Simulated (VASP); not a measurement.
# SnSO in VASP: further runs, part 2 of 3

VASP 6.6.1. The steps go on from the part before.

### 3 Single point, r2SCAN

This run uses another cell than the first one.

POSCAR reads:

```
SnSO
1.0
    3.3271577675      0.0000000000      0.0000000000
   -1.6635788838      2.8814031491      0.0000000000
    0.0000000000      0.0000000000     29.5065667984
Sn O S
1 1 1
Direct
    0.3333333333      0.6666666667      0.3117137729
    0.6666666667      0.3333333333      0.3486694402
    0.6666666667      0.3333333333      0.2546673308
```

INCAR.step1 reads:

```
SYSTEM = SnSO
ALGO = Normal
DIPOL = 0.5 0.5 0.305
EDIFF = 1E-4
ENCUT = 520
GGA = PE
IDIPOL = 3
ISMEAR = -1
LASPH = .TRUE.
LCHARG = .FALSE.
LDIPOL = .TRUE.
LREAL = .FALSE.
LWAVE = .TRUE.
NBANDS = 20
NELM = 60
PREC = Accurate
SIGMA = 0.02
```

INCAR.step2 reads:

```
SYSTEM = SnSO
ALGO = Normal
DIPOL = 0.5 0.5 0.305
EDIFF = 1E-7
ENCUT = 520
IDIPOL = 3
ISIF = 2
ISMEAR = -1
ISTART = 1
LASPH = .TRUE.
LCHARG = .FALSE.
LDIPOL = .TRUE.
LMIXTAU = .TRUE.
LREAL = .FALSE.
LWAVE = .FALSE.
METAGGA = R2SCAN
NBANDS = 20
NELM = 60
PREC = Accurate
SIGMA = 0.02
```

KPOINTS reads:

```
k-points
0
G
  12 12 1
  0 0 0
```

Potentials or basis: VASP PAW PBE potentials, release 64 (Sn_d, O, S).

Run with:

```console
> cat potpaw_PBE.64/Sn_d/POTCAR potpaw_PBE.64/O/POTCAR potpaw_PBE.64/S/POTCAR > POTCAR
> cp INCAR.step1 INCAR
> mpirun -np 1 vasp_std > vasp.out
> cp INCAR.step2 INCAR
> mpirun -np 1 vasp_std > vasp.out
```

OUTCAR:

```text
SYSTEM = SnSO
   EDIFF = 1E-7
   ENCUT = 520
   ISIF = 2
   ISMEAR = -1
   ISTART = 1
   LASPH = .TRUE.
   LREAL = .FALSE.
   METAGGA = R2SCAN
   NELM = 60
   PREC = Accurate

 ion  position               nearest neighbor table
   1  0.333  0.667  0.312-   2 2.21   2 2.21   2 2.21   3 2.55   3 2.55   3 2.55
   2  0.667  0.333  0.349-   1 2.21   1 2.21   1 2.21
   3  0.667  0.333  0.255-   1 2.55   1 2.55   1 2.55

  LATTYP: Found a hexagonal cell.
 ALAT       =     3.3271577675
 C/A-ratio  =     8.8684002564

  Lattice vectors:

 A1 = (   3.3271577675,   0.0000000000,   0.0000000000)
 A2 = (  -1.6635788838,   2.8814031491,   0.0000000000)
 A3 = (   0.0000000000,   0.0000000000,  29.5065667984)

Analysis of symmetry for initial positions (statically):
=====================================================================
 Subroutine PRICEL returns:
 Original cell was already a primitive cell.

 Routine SETGRP: Setting up the symmetry group for a
 hexagonal supercell.

 Subroutine GETGRP returns: Found  6 space group operations
 (whereof  6 operations were pure point group operations)
 out of a pool of 24 trial point group operations.

The static configuration has the point symmetry C_3v.

Analysis of symmetry for dynamics (positions and initial velocities):
=====================================================================
 Subroutine PRICEL returns:
 Original cell was already a primitive cell.

 Routine SETGRP: Setting up the symmetry group for a
 hexagonal supercell.

 Subroutine GETGRP returns: Found  6 space group operations
 (whereof  6 operations were pure point group operations)
 out of a pool of 24 trial point group operations.

The dynamic configuration has the point symmetry C_3v.

 Subroutine INISYM returns: Found  6 space group operations
 (whereof  6 operations are pure point group operations),
 and found     1 'primitive' translations

----------------------------------------------------------------------------------------

                                     Primitive cell

  volume of cell :     282.8760

  direct lattice vectors                    reciprocal lattice vectors
     3.327157768  0.000000000  0.000000000     0.300556833  0.173526568  0.000000000
    -1.663578884  2.881403149  0.000000000     0.000000000  0.347053136  0.000000000
     0.000000000  0.000000000 29.506566798     0.000000000  0.000000000  0.033890761

  length of vectors
     3.327157768  3.327157768 29.506566798     0.347053136  0.347053136  0.033890761

  position of ions in fractional coordinates (direct lattice)
     0.333333333  0.666666667  0.311713773
     0.666666667  0.333333333  0.348669440
     0.666666667  0.333333333  0.254667331

  ion indices of the primitive-cell ions
   primitive index   ion index
                 1           1
                 2           2
                 3           3

----------------------------------------------------------------------------------------

 KPOINTS: k-points

Automatic generation of k-mesh.
 Grid dimensions read from file:
 generate k-points for:   12   12    1

 Generating k-lattice:

  Cartesian coordinates                     Fractional coordinates (reciprocal lattice)
     0.025046403  0.014460547  0.000000000     0.083333333  0.000000000  0.000000000
     0.000000000  0.028921095  0.000000000     0.000000000  0.083333333  0.000000000
     0.000000000  0.000000000  0.033890761     0.000000000  0.000000000  1.000000000

  Length of vectors
     0.028921095  0.028921095  0.033890761

  Shift w.r.t. Gamma in fractional coordinates (k-lattice)
     0.000000000  0.000000000  0.000000000

 Subroutine IBZKPT returns following result:
 ===========================================

 Found     19 irreducible k-points:

 Following reciprocal coordinates:
            Coordinates               Weight
  0.000000  0.000000  0.000000      1.000000
  0.083333  0.000000  0.000000      6.000000
  0.166667 -0.000000  0.000000      6.000000
  0.250000 -0.000000  0.000000      6.000000
  0.333333 -0.000000  0.000000      6.000000
  0.416667 -0.000000  0.000000      6.000000
[... 11 lines left out ...]
  0.333333  0.250000  0.000000     12.000000
  0.333333  0.333333  0.000000      2.000000
   k-points           NKPTS =     19   k-points in BZ     NKDIM =     19   number of bands    NBANDS=     20
   number of dos      NEDOS =    301   number of ions     NIONS =      3
   total plane-waves  NPLWV = 175616
   dimension x,y,z NGX =    28 NGY =   28 NGZ =  224
   dimension x,y,z NGXF=    56 NGYF=   56 NGZF=  448
   ions per type =               1   1   1
   NGX,Y,Z   is equivalent  to a cutoff of  13.99, 13.99, 12.62 a.u.
   NGXF,Y,Z  is equivalent  to a cutoff of  27.98, 27.98, 25.24 a.u.
 SYSTEM =  SnSO
   PREC   = accura    normal or accurate (medium, high low for compatibility)
   ISTART =      1    job   : 0-new  1-cont  2-samecut
   ICHARG =      0    charge: 1-file 2-atom 10-const
   ISPIN  =      1    spin polarized calculation?
   LNONCOLLINEAR =      F non collinear calculations
   LSORBIT =      F    spin-orbit coupling
   LASPH  =      T    aspherical Exc in radial PAW
   ENCUT  =  520.0 eV  38.22 Ry    6.18 a.u.   6.19  6.19 54.86*2*pi/ulx,y,z
   NELM   =     60;   NELMIN=  2; NELMDL=  0     # of ELM steps
   EDIFF  = 0.1E-06   stopping-criterion for ELM
   LREAL  =      F    real-space projection
   EDIFFG = 0.1E-05   stopping-criterion for IOM
   NSW    =      0    number of steps for IOM
   IBRION =     -1    ionic relax: 0-MD 1-quasi-New 2-CG
   NFREE  =      0    steps in history (QN), initial steepest desc. (CG)
   ISIF   =      2    stress and relaxation
   ISYM   =      2    0-nonsym 1-usesym 2-fastsym
   POTIM  = 0.5000    time-step for ionic-motion
   TEBEG  =    0.0;   TEEND  =   0.0 temperature during run
   PSTRESS=    0.0 pullay stress
   NELECT =      26.0000    total number of electrons
   NUPDOWN=      -1.0000    fix difference up-down
   EMIN   =  10.00;   EMAX   =-10.00  energy-range for DOS
   EFERMI =   0.00;   METHOD = LEGACY
   ISMEAR =    -1;   SIGMA  =   0.02  broadening in eV -4-tet -1-fermi 0-gaus
   EFERMI_NEDOS =   21; number of points for ismear=-14 and -15
   IALGO  =     38    algorithm
   IMIX   =      4    mixing-type and parameters
     AMIX     =   0.40;   BMIX     =  1.00
     AMIX_MAG =   1.60;   BMIX_MAG =  1.00
  volume/ion in A,a.u.               =      94.29       636.31
  Fermi-wavevector in a.u.,A,eV,Ry     =   0.738812  1.396152  7.426646  0.545843
  Thomas-Fermi vector in A             =   1.832824
   LORBIT       =      0    0 simple, 1 ext, 2 COOP (PROOUT), +10 PAW based schemes
   METAGGA = R2SCAN    functional components
   LHFCALC =     F    Hartree Fock is set to
   AEXX    =    0.0000 exact exchange contribution
   IVDW    =     0    specifies the selected vdW correction
   LEPSILON=     F    determine dielectric tensor
   LRPA    =     F    only Hartree local field effects (RPA)
 non-spin polarized calculation
  energy-cutoff  :      520.00
  volume of cell :      282.88
 maximum number of plane-waves:      7644
 NGX is ok and might be reduce to    28
   NGX = 13   NGY = 13   NGZ =109

 number of electron      25.9999999 magnetization

 dipolmoment           0.000000      0.000000      0.026631 electrons x Angstroem

 Free energy of the ion-electron system (eV)
  ---------------------------------------------------
  ext. energy  EPLUGINS =         0.00000000
  ---------------------------------------------------
  free energy    TOTEN  =       -40.18905744 eV

  energy without entropy =      -40.18863141  energy(sigma->0) =      -40.18884442

 E-fermi :  -3.9938     XC(G=0):  -2.2185

 val. band max:       -3.9946128456   @ k =   0.0000   0.0000   0.0000
 cond. band min:      -3.8164593236   @ k =   0.0833   0.0000   0.0000
 fundamental gap:      0.1781535220
 Fermi energy:        -3.9938087603

 k-point     1 :       0.0000    0.0000    0.0000
  band No.  band energies     occupation
      1     -26.8767      2.00000
      2     -26.8766      2.00000
      3     -26.8095      2.00000
      4     -26.6958      2.00000
      5     -26.6957      2.00000
      6     -24.1006      2.00000
[... 12 lines left out ...]
     19       3.0007      0.00000
[... 398 lines left out ...]
      4     -26.7648      2.00000
      5     -26.6441      2.00000
      6     -22.8715      2.00000
[... 12 lines left out ...]
     19       6.4379      0.00000
     20       6.9265      0.00000

------------------------ aborting loop because EDIFF is reached ----------------------------------------

 vacuum level on the upper side and lower side of the slab       (xc-potential included)         0.238        -0.257

  FORCE on cell =-STRESS in cart. coord.  units (eV):
  Direction    XX          YY          ZZ          XY          YZ          ZX
  --------------------------------------------------------------------------------------
  -------------------------------------------------------------------------------------
  Total        0.1346263      0.1346263      0.0316533     -0.0000000      0.0000000      0.0000000
  in kB        0.7625077      0.7625077      0.1792808     -0.0000000      0.0000000      0.0000000
  external PRESSURE =       0.5680988 kB  Pullay stress =       0.0000000 kB

 VOLUME and BASIS-vectors are now :
 -----------------------------------------------------------------------------
  energy-cutoff  :      520.00
  volume of cell :      282.88
      direct lattice vectors                 reciprocal lattice vectors
     3.327157768  0.000000000  0.000000000     0.300556833  0.173526568  0.000000000
    -1.663578884  2.881403149  0.000000000     0.000000000  0.347053136  0.000000000
     0.000000000  0.000000000 29.506566798     0.000000000  0.000000000  0.033890761

 POSITION                                       TOTAL-FORCE (eV/Angst)
 -----------------------------------------------------------------------------------
     -0.00000      1.92094      9.19760        -0.000000      0.000000     -0.089977
      1.66358      0.96047     10.28804         0.000000     -0.000000      0.080075
      1.66358      0.96047      7.51436         0.000000     -0.000000      0.009902
 -----------------------------------------------------------------------------------
    total drift:                               -0.000002      0.000001     -0.007885

  FREE ENERGIE OF THE ION-ELECTRON SYSTEM (eV)
  ---------------------------------------------------
  free  energy   TOTEN  =       -40.1890574369 eV

  energy  without entropy=      -40.1886314052  energy(sigma->0) =      -40.18884442

 vacuum level on the upper side and lower side of the slab         2.520         2.017
```

It took 16 min on 1 thread of AMD EPYC 9755, shared host; peak memory 0.49 GiB.

What came out:

| Property | Result |
| --- | --- |
| Free energy | -40.1891 eV |
| Largest force | 0.090 eV/Å |
| Band gap on the k mesh | zero (filled and empty bands touch) |

Forces on the atoms (eV/Å):
```
Sn   0.000  0.000 -0.090
O    0.000  0.000  0.080
S    0.000  0.000  0.010
```

Levels at points of the mesh, in eV from the Fermi level:
```tsv
k point	band 11	band 12	band 13	band 14	band 15	band 16
(0.00, 0.00, 0.00)	-2.32	-0.28	0.00	0.00	5.27	6.04
(0.50, 0.00, 0.00)	-4.29	-1.32	-1.17	1.40	2.80	5.92
```

Caveat: the PAW data sets were made with another functional, which shifts forces and pressure a little; spin-orbit coupling is left out, which moves the levels of the heavy elements.

(Continued in part 3 of 3.)

The gap in the log of VASP goes by the Fermi energy; the results here count the filled bands.